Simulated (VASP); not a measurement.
# SnS2 (P-3m1) in VASP: further runs, part 2 of 2

VASP 6.6.1.

## (3) Single point, PBE+D3(BJ)

File INCAR:

```
SYSTEM = SnS2
ALGO = Normal
EDIFF = 1E-6
ENCUT = 500
GGA = PE
GGA_COMPAT = .False.
ISIF = 2
ISMEAR = 0
IVDW = 12
LASPH = .True.
LCHARG = .False.
LREAL = .False.
LWAVE = .False.
NBANDS = 20
NELM = 120
PREC = Accurate
SIGMA = 0.02
```

File KPOINTS:

```
k-points
0
Gamma
  9 9 6
  0 0 0
```

File POSCAR:

```
SnS2
1.0
    3.6686266260      0.0000000000      0.0000000000
   -1.8343133130      3.1771238551      0.0000000000
    0.0000000000      0.0000000000      5.8096313440
Sn S
1 2
Direct
    0.0000000000      0.0000000000      0.0000000000
    0.3333333333      0.6666666667      0.2544694052
    0.6666666667      0.3333333333      0.7455305948
```

Potentials or basis: VASP PAW PBE potentials, release 64 (Sn_d, S).

Command:

```
> cat potpaw_PBE.64/Sn_d/POTCAR potpaw_PBE.64/S/POTCAR > POTCAR
> mpirun -np 1 vasp_std > vasp.out
```

OUTCAR:

```text
SYSTEM = SnS2
   EDIFF = 1E-6
   ENCUT = 500
   GGA = PE
   ISIF = 2
   ISMEAR = 0
   IVDW = 12
   LASPH = .True.
   LREAL = .False.
   NELM = 120
   PREC = Accurate
 IVDW          = 12

 ion  position               nearest neighbor table
   1  0.000  0.000  0.000-   2 2.58   3 2.58   2 2.58   3 2.58   3 2.58   2 2.58
   2  0.333  0.667  0.254-   1 2.58   1 2.58   1 2.58
   3  0.667  0.333  0.746-   1 2.58   1 2.58   1 2.58

  LATTYP: Found a hexagonal cell.
 ALAT       =     3.6686266260
 C/A-ratio  =     1.5835984242
[... 746 lines left out ...]

 Edisp (eV)   -0.98425

 E8    (eV) :    -0.4022

  FORCE on cell =-STRESS in cart. coord.  units (eV):
  Direction    XX          YY          ZZ          XY          YZ          ZX
  --------------------------------------------------------------------------------------
  -------------------------------------------------------------------------------------
  Total      -0.03692    -0.03692    -0.03312     0.00000    -0.00000     0.00000
  in kB      -0.87360    -0.87360    -0.78352     0.00000    -0.00000     0.00000
  external pressure =       -0.84 kB  Pullay stress =        0.00 kB

 VOLUME and BASIS-vectors are now :
 -----------------------------------------------------------------------------
  energy-cutoff  :      500.00
  volume of cell :       67.72
      direct lattice vectors                 reciprocal lattice vectors
     3.668626626  0.000000000  0.000000000     0.272581569  0.157375042  0.000000000
    -1.834313313  3.177123855  0.000000000     0.000000000  0.314750084  0.000000000
     0.000000000  0.000000000  5.809631344     0.000000000  0.000000000  0.172127961

 POSITION                                       TOTAL-FORCE (eV/Angst)
 -----------------------------------------------------------------------------------
      0.00000      0.00000      0.00000        -0.000000      0.000000      0.000000
     -0.00000      2.11808      1.47837        -0.000000     -0.000000     -0.005099
      1.83431      1.05904      4.33126         0.000000      0.000000      0.005099
 -----------------------------------------------------------------------------------
    total drift:                                0.000000      0.000000      0.000000

  FREE ENERGIE OF THE ION-ELECTRON SYSTEM (eV)
  ---------------------------------------------------
  free  energy   TOTEN  =       -14.1383197316 eV

  energy  without entropy=      -14.1383197316  energy(sigma->0) =      -14.13831973
```

OSZICAR:

```text
N       E                     dE             d eps       ncg     rms          rms(c)
DAV:   1     0.209413916950E+03    0.20941E+03   -0.12090E+04  2556   0.150E+03
DAV:   2     0.109183334561E+02   -0.19850E+03   -0.19034E+03  2612   0.403E+02
DAV:   3    -0.127656353431E+02   -0.23684E+02   -0.23349E+02  3052   0.117E+02
DAV:   4    -0.136288134932E+02   -0.86318E+00   -0.86135E+00  2992   0.235E+01
DAV:   5    -0.136543256382E+02   -0.25512E-01   -0.25510E-01  3652   0.413E+00    0.863E+00
DAV:   6    -0.131767734784E+02    0.47755E+00   -0.98805E-01  3768   0.105E+01    0.622E+00
DAV:   7    -0.131539882961E+02    0.22785E-01   -0.27869E-01  3024   0.324E+00    0.211E+00
DAV:   8    -0.131536279724E+02    0.36032E-03   -0.26304E-02  3400   0.155E+00    0.629E-01
DAV:   9    -0.131540246276E+02   -0.39666E-03   -0.27721E-03  2920   0.396E-01    0.161E-01
DAV:  10    -0.131540202899E+02    0.43377E-05   -0.36162E-04  3212   0.127E-01    0.721E-02
DAV:  11    -0.131540727522E+02   -0.52462E-04   -0.78534E-05  2776   0.536E-02    0.246E-02
DAV:  12    -0.131540722451E+02    0.50716E-06   -0.34927E-06  3092   0.126E-02
   1 F= -.14138320E+02 E0= -.14138320E+02  d E =-.945165E-29
```

Wall time 48 s (1 thread of AMD EPYC 7R13 (Zen 3), shared host); peak memory 0.2 GiB.

Results:

```
Free energy                : -14.1383 eV
Pressure                   : -0.1 GPa
Largest force              : 0.005 eV/Å
Band gap on the k mesh     : 1.25 eV (least direct gap 1.74 eV)
Dispersion energy per atom : -0.328 eV
```

Forces in eV/Å, atoms in the order of the input:
```
Sn   0.000  0.000  0.000
S    0.000  0.000 -0.005
S    0.000  0.000  0.005
```

Caveat: spin-orbit coupling is left out, which moves the levels of the heavy elements. A k mesh can miss the band edges.

## (4) Single point, PBE0

File POSCAR:

```
SnS2
1.0
    3.6686266267      0.0000000000      0.0000000000
   -1.8343133133      3.1771238557      0.0000000000
    0.0000000000      0.0000000000      5.8096313574
Sn S
1 2
Direct
    0.0000000000      0.0000000000      0.0000000000
    0.3333333333      0.6666666667      0.2544694042
    0.6666666667      0.3333333333      0.7455305958
```

File INCAR.step1:

```
ALGO = Normal
EDIFF = 1E-5
ENCUT = 400
GGA = PE
GGA_COMPAT = F
ISIF = 2
ISMEAR = 0
LASPH = T
LREAL = F
LWAVE = T
NBANDS = 20
NELM = 120
PREC = Accurate
SIGMA = 0.01
```

File INCAR.step2:

```
AEXX = 0.25
ALGO = Normal
EDIFF = 1E-6
ENCUT = 400
GGA = PE
GGA_COMPAT = F
ISIF = 2
ISMEAR = 0
ISTART = 1
LASPH = T
LCHARG = T
LELF = T
LHFCALC = T
LREAL = F
LVHAR = T
LWAVE = F
NBANDS = 20
NELM = 120
PREC = Accurate
PRECFOCK = Normal
SIGMA = 0.01
```

File KPOINTS:

```
k-points
0
Gamma
  6 6 4
```

Command:

```
> cat potpaw_PBE.64/Sn_d/POTCAR potpaw_PBE.64/S/POTCAR > POTCAR
> cp INCAR.step1 INCAR
> mpirun -np 1 vasp_std > vasp.out
> cp INCAR.step2 INCAR
> mpirun -np 1 vasp_std > vasp.out
```

Run time: 76 min. Hardware: 1 thread of Oxide Virtual Turin-like, shared host; peak memory 0.15 GiB.

It converged, with:

* Free energy: -17.7167 eV
* Pressure: -1.2 GPa
* Largest force: 0.540 eV/Å
* Band gap on the k mesh: 2.90 eV (least direct gap 3.38 eV)

Forces in eV/Å, atoms in the order of the input:
```
Sn   0.000  0.000  0.000
S    0.000  0.000 -0.540
S    0.000  0.000  0.540
```

Levels at points of the mesh, in eV from the valence-band top:
| k point | band 9 | band 10 | band 11 | band 12 | band 13 | band 14 | band 15 | band 16 | band 17 | band 18 |
| --- | --- | --- | --- | --- | --- | --- | --- | --- | --- | --- |
| (0.00, 0.00, 0.00) | -0.74 | -0.74 | -0.45 | -0.45 | 0.00 | 3.38 | 5.21 | 7.19 | 7.19 | 10.87 |
| (0.50, 0.00, 0.00) | -4.74 | -3.14 | -2.82 | -1.22 | -0.32 | 3.19 | 6.10 | 7.53 | 7.83 | 9.61 |
| (0.00, 0.00, 0.50) | -2.25 | -0.86 | -0.86 | -0.26 | -0.26 | 4.70 | 5.29 | 6.85 | 6.85 | 10.48 |
| (0.50, 0.00, 0.50) | -5.33 | -2.60 | -1.99 | -0.87 | -0.78 | 2.95 | 6.32 | 7.24 | 8.13 | 8.84 |

Caveat: the PAW data sets were made with another functional, which shifts forces and pressure a little; spin-orbit coupling is left out, which moves the levels of the heavy elements; this functional lacks dispersion, which binds layers or chains, so the pressure and a relaxed spacing across them are unreliable. A k mesh can miss the band edges.

## (5) Overview

```csv
level,k mesh,cutoff (eV),smearing,grid for exact exchange (PRECFOCK),share of exact exchange,gap on the mesh (eV),pressure (GPa),largest force (eV/Å)
PBE+D3(BJ),6 × 6 × 4,500,gaussian 0.02 eV,-,-,1.34,-0.1,0.01
PBE+D3(BJ),9 × 9 × 6,500,gaussian 0.02 eV,-,-,1.25,-0.1,0.01
PBE0,6 × 6 × 4,400,gaussian 0.01 eV,Normal,0.25,2.90,-1.2,0.54
```

Alike in all rows: task single point; potentials or basis VASP PAW PBE potentials, release 64 (Sn_d, S); no spin polarisation; cell as given.

On the cell as given the gap runs from 1.25 eV (PBE+D3(BJ)) to 2.90 eV (PBE0); the meshes differ, which moves gaps too. The pressure there spans -1.2 GPa (PBE0) to -0.1 GPa (PBE+D3(BJ)); a positive pressure means that this level wants a larger cell, a negative one a smaller.

Caveats: spin-orbit coupling is left out, which moves the levels of the heavy elements; the PAW data sets were made with another functional, which shifts forces and pressure a little (at least some runs); this functional lacks dispersion, which binds layers or chains, so the pressure and a relaxed spacing across them are unreliable (at least some runs).

Total energies depend on the potentials used, so only differences within one code and one set of settings carry meaning.
